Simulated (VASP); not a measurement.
HgTe:

```
CELL_PARAMETERS angstrom
4.62780 0.00000 0.00000
-2.31390 4.00780 0.00000
0.00000 0.00000 10.28115
ATOMIC_POSITIONS crystal
Hg 0.30897 0.30897 0.00000
Hg 0.00000 0.69103 0.66667
Hg 0.69103 0.00000 0.33333
Te 0.48891 0.48891 0.50000
Te 0.00000 0.51109 0.16667
Te 0.51109 0.00000 0.83333
```

This cell differs from its parent crystal: volume scaled by 0.97.

| Property | Result |
| --- | --- |
| Program | VASP 6.6.1 |
| Task | relaxation of shape and atoms at fixed volume |
| Functional | r2SCAN |
| Potentials or basis | VASP PAW PBE potentials, release 64 (Hg, Te) |
| Cutoff | 600 eV |
| k mesh | 6 × 6 × 4 |
| Occupations | gaussian, width 0.02 eV |
| Spin | no spin polarisation |

At the start: pressure 1.6 GPa; volume 31.78 Å³/atom.

Where does the relaxation end?

Over 8 steps the energy falls by 4.0 meV/atom; space group P3_121 (No. 152, to 0.05 Å).

Step by step:
| step | energy change (eV) | largest force (eV/Å) | pressure (GPa) | volume (Å³) |
| --- | --- | --- | --- | --- |
| 1 | 0.0000 | 0.2567 | 1.62 | 190.69 |
| 2 | -0.0089 | 0.1780 | 1.36 | 190.69 |
| 3 | -0.0177 | 0.0589 | 0.64 | 190.69 |
| 4 | -0.0180 | 0.0554 | 0.75 | 190.69 |
| 5 | -0.0186 | 0.0523 | 0.73 | 190.69 |
| 6 | -0.0204 | 0.0426 | 0.69 | 190.69 |
| 7 | -0.0229 | 0.0245 | 0.61 | 190.69 |
| 8 | -0.0239 | 0.0092 | 0.45 | 190.69 |

Final structure:
```
CELL_PARAMETERS angstrom
4.61132 0.00000 0.00000
-2.30566 3.99352 0.00000
0.00000 0.00000 10.35477
ATOMIC_POSITIONS crystal
Hg 0.33003 0.33003 0.00000
Hg 0.00000 0.66997 0.66667
Hg 0.66997 0.00000 0.33333
Te 0.47774 0.47774 0.50000
Te 0.00000 0.52226 0.16667
Te 0.52226 0.00000 0.83333
```

Caveat: the cell differs from its parent crystal (volume scaled by 0.97); the PAW data sets were made with another functional, which shifts forces and pressure a little.

The r2SCAN cell relaxation behind this (6 atoms in its input) took 37 min on one MPI rank of Intel Xeon Platinum 8488C (Sapphire Rapids). The command was `mpirun -np 1 vasp_std > vasp.out`. The host was shared with other jobs, which can slow a run.
